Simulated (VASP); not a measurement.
Wanted: the native input for a VASP 6.6.1 run.

```
Task                   : single point
Functional             : PBE
Dispersion             : D3(BJ)
Potentials or basis    : VASP PAW PBE potentials, release 64 (N, S, O)
Cutoff                 : 520 eV
k mesh                 : 1 × 1 × 1
Occupations            : fermi-dirac, width 0.02 eV
Spin                   : no spin polarisation
Dipole correction      : no
Further INCAR settings : LREAL = Auto; ALGO = Normal; EDIFF = 1e-07; NBANDS = 88
```

The structure of SN2O2 lies in POSCAR:

```
SN2O2
1.0
    9.5023080000      0.0000000000      0.0000000000
    0.0000000000      9.5023080000      0.0000000000
    0.0000000000      0.0000000000      9.5023080000
N S O
10 5 10
Direct
    0.0015048975      0.1378507201      0.2602420380
    0.0141755035      0.2339221166      0.3195328966
    0.3096405631      0.7670031323      0.5253144815
    0.1960365840      0.7839779557      0.5102865535
    0.4865975719      0.7481024610      0.9849186114
    0.4549631521      0.6679956070      0.9113785830
    0.6440751026      0.1491216660      0.4152043903
    0.5739447722      0.2395102327      0.4427661153
    0.9596300183      0.1019331304      0.7575633204
    0.9560308927      0.0896308560      0.8755767546
    0.9863393188      0.8038994316      0.1437019301
    0.6181129890      0.2480976201      0.9201764456
    0.6366453287      0.7041762906      0.4018497401
    0.2564745323      0.3808969358      0.6901481198
    0.2695976599      0.4559102904      0.2341641631
    0.9000234469      0.6912215432      0.2091491878
    0.9939164254      0.8112765867     -0.0096397633
    0.5191686062      0.2543382092      0.8076669373
    0.5883938934      0.1545624495      1.0374742641
    0.5821533042      0.5712401661      0.3420116460
    0.7519015380      0.7012296381      0.5018044037
    0.1766307722      0.4325264978      0.8080563164
    0.2041819735      0.2513073666      0.6294786488
    0.2586845217      0.6063579501      0.1989411415
    0.3524406913      0.3706783657      0.1351987328
```

These files were run (other wordings do the same):

INCAR

```
ALGO = Normal ; EDIFF = 1E-7
ENCUT = 520 ; GGA = PE
ISIF = 2 ; ISMEAR = -1
IVDW = 12 ; LASPH = T
LCHARG = F ; LREAL = Auto
LWAVE = F ; NBANDS = 88
NELM = 80 ; PREC = Accurate
SIGMA = 0.02
```

KPOINTS

```
k-points
0
Gamma
  1 1 1
```

Potentials or basis: VASP PAW PBE potentials, release 64 (N, S, O).

Run with:

```console
$ cat potpaw_PBE.64/N/POTCAR potpaw_PBE.64/S/POTCAR potpaw_PBE.64/O/POTCAR > POTCAR
$ mpirun -np 1 vasp_gam > vasp.out
```

Results of the run:

```yaml
Pressure: 0.1 GPa
Largest_force: 6.429 eV/Å
Band_gap_on_the_k_mesh: 2.98 eV
Dispersion_energy_per_atom: -0.043 eV
```

Caveat: the k points lie up to 0.66 Å⁻¹ apart; the standard files for N, O and F lose accuracy on very short bonds.

Wall time 98 s on 1 thread of Intel(R) Xeon(R) Platinum 8488C (Sapphire Rapids) (shared host), peak memory 0.72 GiB.
